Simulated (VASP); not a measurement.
# V (I4/mmm) in VASP: electric field gradients with PBE

Aim: the electric field gradients of V with PBE.

Everything below comes from runs of VASP 6.6.1. Logs are shortened: lines on timing, memory, paths and dates and some standing lists are left out, and cuts for length are marked.

## 1. The cell of the first run

Symmetry: I4/mmm, No. 139, tetragonal system. The conventional cell has a = 3.026 Å, b = 3.026 Å, c = 2.935 Å, α = 90.00°, β = 90.00°, γ = 90.00°. V (site symmetry 4/mmm) has 14 V at 2.59 to 3.03 Å within 3.4 Å.

## 2. Electric field gradients, PBE, collinear spin, ferromagnetic start (zz strain of -3 %)

Input file INCAR:

```
ALGO = Normal
EDIFF = 1E-8
ENCUT = 520
GGA = PE
ISIF = 2
ISMEAR = -1
ISPIN = 2
LASPH = T
LCHARG = F
LEFG = T
LMAXMIX = 4
LORBIT = 11
LREAL = F
LWAVE = F
MAGMOM = 1.5
NBANDS = 16
NELM = 150
PREC = Accurate
SIGMA = 0.03
```

Input file KPOINTS:

```
k-points
0
Gamma
  19 19 19
```

Input file POSCAR:

```
V
1.0
   -1.5130000000      1.5130000000      1.4676100000
    1.5130000000     -1.5130000000      1.4676100000
    1.5130000000      1.5130000000     -1.4676100000
V
1
Direct
    0.0000000000      0.0000000000      0.0000000000
```

Potentials or basis: VASP PAW PBE potentials, release 64 (V_sv).

Command:

```sh
> cat potpaw_PBE.64/V_sv/POTCAR > POTCAR
> mpirun -np 1 vasp_std > vasp.out
```

OUTCAR:

```text
EDIFF = 1E-8
   ENCUT = 520
   GGA = PE
   ISIF = 2
   ISMEAR = -1
   ISPIN = 2
   LASPH = T
   LORBIT = 11
   LREAL = F
   NELM = 150
   PREC = Accurate

 ion  position               nearest neighbor table
   1  0.000  0.000  0.000-

  LATTYP: Found a body centered tetragonal cell.
 ALAT       =     3.0260000000
 C/A-ratio  =     0.9700000000

  Lattice vectors:

 A1 = (  -1.5130000000,   1.5130000000,   1.4676100000)
 A2 = (   1.5130000000,  -1.5130000000,   1.4676100000)
 A3 = (   1.5130000000,   1.5130000000,  -1.4676100000)

Analysis of symmetry for initial positions (statically):
=====================================================================
 Subroutine PRICEL returns:
 Original cell was already a primitive cell.

 Routine SETGRP: Setting up the symmetry group for a
 body centered tetragonal supercell.

 Subroutine GETGRP returns: Found 16 space group operations
 (whereof 16 operations were pure point group operations)
 out of a pool of 16 trial point group operations.

The static configuration has the point symmetry D_4h.

Analysis of symmetry for dynamics (positions and initial velocities):
=====================================================================
 Subroutine PRICEL returns:
 Original cell was already a primitive cell.

 Routine SETGRP: Setting up the symmetry group for a
 body centered tetragonal supercell.

 Subroutine GETGRP returns: Found 16 space group operations
 (whereof 16 operations were pure point group operations)
 out of a pool of 16 trial point group operations.

The dynamic configuration has the point symmetry D_4h.

Analysis of structural, dynamic, and magnetic symmetry:
=====================================================================
 Subroutine PRICEL returns:
 Original cell was already a primitive cell.

 Routine SETGRP: Setting up the symmetry group for a
 body centered tetragonal supercell.

 Subroutine GETGRP returns: Found 16 space group operations
 (whereof 16 operations were pure point group operations)
 out of a pool of 16 trial point group operations.

The overall configuration has the point symmetry D_4h.

 Subroutine INISYM returns: Found 16 space group operations
 (whereof 16 operations are pure point group operations),
 and found     1 'primitive' translations

----------------------------------------------------------------------------------------

                                     Primitive cell

  volume of cell :      13.4384

  direct lattice vectors                    reciprocal lattice vectors
    -1.513000000  1.513000000  1.467610000     0.000000000  0.330469266  0.340689965
     1.513000000 -1.513000000  1.467610000     0.330469266  0.000000000  0.340689965
     1.513000000  1.513000000 -1.467610000     0.330469266  0.330469266  0.000000000

  length of vectors
     2.594651636  2.594651636  2.594651636     0.474636270  0.474636270  0.467354118

  position of ions in fractional coordinates (direct lattice)
     0.000000000  0.000000000  0.000000000

  ion indices of the primitive-cell ions
   primitive index   ion index
                 1           1

----------------------------------------------------------------------------------------

 KPOINTS: k-points

Automatic generation of k-mesh.
 Grid dimensions read from file:
 generate k-points for:   19   19   19

 Generating k-lattice:

  Cartesian coordinates                     Fractional coordinates (reciprocal lattice)
     0.000000000  0.017393119  0.017931051     0.052631579  0.000000000  0.000000000
     0.017393119  0.000000000  0.017931051     0.000000000  0.052631579  0.000000000
     0.017393119  0.017393119  0.000000000     0.000000000  0.000000000  0.052631579

  Length of vectors
     0.024980856  0.024980856  0.024597585

  Shift w.r.t. Gamma in fractional coordinates (k-lattice)
     0.000000000  0.000000000  0.000000000

 Subroutine IBZKPT returns following result:
 ===========================================
[... 38 lines left out ...]
 SYSTEM =  unknown system
   PREC   = accura    normal or accurate (medium, high low for compatibility)
   ISTART =      0    job   : 0-new  1-cont  2-samecut
   ICHARG =      2    charge: 1-file 2-atom 10-const
   ISPIN  =      2    spin polarized calculation?
   LNONCOLLINEAR =      F non collinear calculations
   LSORBIT =      F    spin-orbit coupling
   LASPH  =      T    aspherical Exc in radial PAW
   ENCUT  =  520.0 eV  38.22 Ry    6.18 a.u.   4.82  4.82  4.82*2*pi/ulx,y,z
   NELM   =    150;   NELMIN=  2; NELMDL= -5     # of ELM steps
   EDIFF  = 0.1E-07   stopping-criterion for ELM
   LREAL  =      F    real-space projection
   EDIFFG = 0.1E-06   stopping-criterion for IOM
   NSW    =      0    number of steps for IOM
   IBRION =     -1    ionic relax: 0-MD 1-quasi-New 2-CG
   NFREE  =      0    steps in history (QN), initial steepest desc. (CG)
   ISIF   =      2    stress and relaxation
   ISYM   =      2    0-nonsym 1-usesym 2-fastsym
   POTIM  = 0.5000    time-step for ionic-motion
   TEBEG  =    0.0;   TEEND  =   0.0 temperature during run
   PSTRESS=    0.0 pullay stress
   NELECT =      13.0000    total number of electrons
   NUPDOWN=      -1.0000    fix difference up-down
   EMIN   =  10.00;   EMAX   =-10.00  energy-range for DOS
   EFERMI =   0.00;   METHOD = LEGACY
   ISMEAR =    -1;   SIGMA  =   0.03  broadening in eV -4-tet -1-fermi 0-gaus
   EFERMI_NEDOS =   21; number of points for ismear=-14 and -15
   IALGO  =     38    algorithm
   IMIX   =      4    mixing-type and parameters
     AMIX     =   0.40;   BMIX     =  1.00
     AMIX_MAG =   1.60;   BMIX_MAG =  1.00
  volume/ion in A,a.u.               =      13.44        90.69
  Fermi-wavevector in a.u.,A,eV,Ry     =   1.619098  3.059651 35.667374  2.621478
  Thomas-Fermi vector in A             =   2.713254
   LORBIT       =     11    0 simple, 1 ext, 2 COOP (PROOUT), +10 PAW based schemes
   GGA     = PE    functional components
   LHFCALC =     F    Hartree Fock is set to
   AEXX    =    0.0000 exact exchange contribution
   IVDW    =     0    specifies the selected vdW correction
   LEPSILON=     F    determine dielectric tensor
   LRPA    =     F    only Hartree local field effects (RPA)
 spin polarized calculation
  energy-cutoff  :      520.00
  volume of cell :       13.44
 maximum number of plane-waves:       376
   NGX =  9   NGY =  9   NGZ =  9

 number of electron      12.9999995 magnetization       0.0000111

 number of electron      12.9999995 magnetization      -0.0000032

 Free energy of the ion-electron system (eV)
  ---------------------------------------------------
  ext. energy  EPLUGINS =         0.00000000
  ---------------------------------------------------
  free energy    TOTEN  =        -8.99152558 eV

  energy without entropy =       -8.98636006  energy(sigma->0) =       -8.98894282

 E-fermi :   9.7361     XC(G=0): -12.9169

 val. band max:        9.7350656999   @ k =   0.2632   0.0000  -0.0000
 cond. band min:       9.7362875410   @ k =  -0.4211   0.4211   0.1053
 fundamental gap:      0.0012218411
 Fermi energy:         9.7360710275

 spin component 1

 k-point     1 :       0.0000    0.0000    0.0000
  band No.  band energies     occupation
      1     -53.9792      1.00000
      2     -27.2764      1.00000
      3     -27.2764      1.00000
      4     -27.2760      1.00000
      5       3.1447      1.00000
      6       9.9886      0.00022
[... 435 lines left out ...]
      5       5.1966      1.00000
      6       9.3198      1.00000
[... 8 lines left out ...]
     15      36.8894      0.00000
     16      37.2079      0.00000

 [... further k-points ...]

 spin component 2

 k-point     1 :       0.0000    0.0000    0.0000
  band No.  band energies     occupation
      1     -53.9792      1.00000
      2     -27.2764      1.00000
      3     -27.2764      1.00000
      4     -27.2760      1.00000
      5       3.1447      1.00000
      6       9.9886      0.00022
[... 435 lines left out ...]
      5       5.1966      1.00000
      6       9.3198      1.00000
[... 8 lines left out ...]
     15      36.8894      0.00000
     16      37.2079      0.00000

 [... further k-points ...]
[... 5 lines left out ...]
  --------------------------------------------------------------------------------------
  -------------------------------------------------------------------------------------
  Total       -0.0672590     -0.0672590      0.2480451      0.0000000      0.0000000     -0.0000000
  in kB       -8.0188539     -8.0188539     29.5728223      0.0000000      0.0000000     -0.0000000
  external PRESSURE =       4.5117048 kB  Pullay stress =       0.0000000 kB

 VOLUME and BASIS-vectors are now :
 -----------------------------------------------------------------------------
  energy-cutoff  :      520.00
  volume of cell :       13.44
      direct lattice vectors                 reciprocal lattice vectors
    -1.513000000  1.513000000  1.467610000     0.000000000  0.330469266  0.340689965
     1.513000000 -1.513000000  1.467610000     0.330469266  0.000000000  0.340689965
     1.513000000  1.513000000 -1.467610000     0.330469266  0.330469266  0.000000000

 POSITION                                       TOTAL-FORCE (eV/Angst)
 -----------------------------------------------------------------------------------
      0.00000      0.00000      0.00000        -0.000000      0.000000     -0.000000
 -----------------------------------------------------------------------------------
    total drift:                                0.000000     -0.000000     -0.000000

  FREE ENERGIE OF THE ION-ELECTRON SYSTEM (eV)
  ---------------------------------------------------
  free  energy   TOTEN  =        -8.9915255824 eV

  energy  without entropy=       -8.9863600605  energy(sigma->0) =       -8.98894282

 Electric field gradients (V/A^2)
---------------------------------------------------------------------
 ion       V_xx      V_yy      V_zz      V_xy      V_xz      V_yz
---------------------------------------------------------------------
   1       1.121     1.121    -2.242     0.002     0.003     0.003
---------------------------------------------------------------------

 Electric field gradients after diagonalization (V/A^2)
 (convention: |V_zz| > |V_xx| > |V_yy|)
----------------------------------------------------------------------
 ion       V_xx      V_yy      V_zz     asymmetry (V_yy - V_xx)/ V_zz
----------------------------------------------------------------------
   1       1.123     1.118    -2.242       0.002
----------------------------------------------------------------------

           NMR quadrupolar parameters

 Cq : quadrupolar parameter    Cq=e*Q*V_zz/h
 eta: asymmetry parameters     (V_yy - V_xx)/ V_zz
 Q  : nuclear electric quadrupole moment in mb (millibarn)
----------------------------------------------------------------------
 ion       Cq(MHz)       eta       Q (mb)
----------------------------------------------------------------------
   1      -0.005       0.002       1.000
----------------------------------------------------------------------

 total charge

# of ion       s       p       d       tot
------------------------------------------
    1        2.342   6.222   3.092  11.656

 magnetization (x)

# of ion       s       p       d       tot
------------------------------------------
    1        0.000  -0.000  -0.000  -0.000
```

Run time: 2 min. Hardware: 1 thread of Intel Xeon Platinum 8559C (Emerald Rapids), shared host; peak memory 0.27 GiB.

Results:

| Property | Result |
| --- | --- |
| Free energy | -8.9915 eV |
| Pressure | 0.5 GPa |
| Net moment | 0.00 μB per cell |
| Largest electric field gradient by atom | V -2.2 V/Å² |
| Valence electrons inside the program's atomic spheres | V 11.66 |

Stress tensor (GPa, compression positive):
```
-0.80  0.00  0.00
 0.00 -0.80  0.00
 0.00  0.00  2.96
```

Levels at points of the mesh, in eV from the Fermi level:
Spin up:
```csv
k point,band 3,band 4,band 5,band 6,band 7,band 8,band 9,band 10
"(0.00, 0.00, 0.00)",-37.01,-37.01,-6.59,0.25,0.50,0.50,2.28,2.57
```
Spin down:
```csv
k point,band 2,band 3,band 4,band 5,band 6,band 7,band 8,band 9,band 10,band 11
"(0.00, 0.00, 0.00)",-37.01,-37.01,-37.01,-6.59,0.25,0.50,0.50,2.28,2.57,20.30
```

Electric field gradients, principal values (V/Å²):
```tsv
atom	least	middle	greatest (by size)
1 V	1.118	1.123	-2.242
```

Caveat: the cell differs from its parent crystal (zz strain of -3 %); the moments typed at the start vanished in this run; without QUAD_EFG the Cq values of the log hold for a quadrupole moment of 1 mb, not for the nuclei.
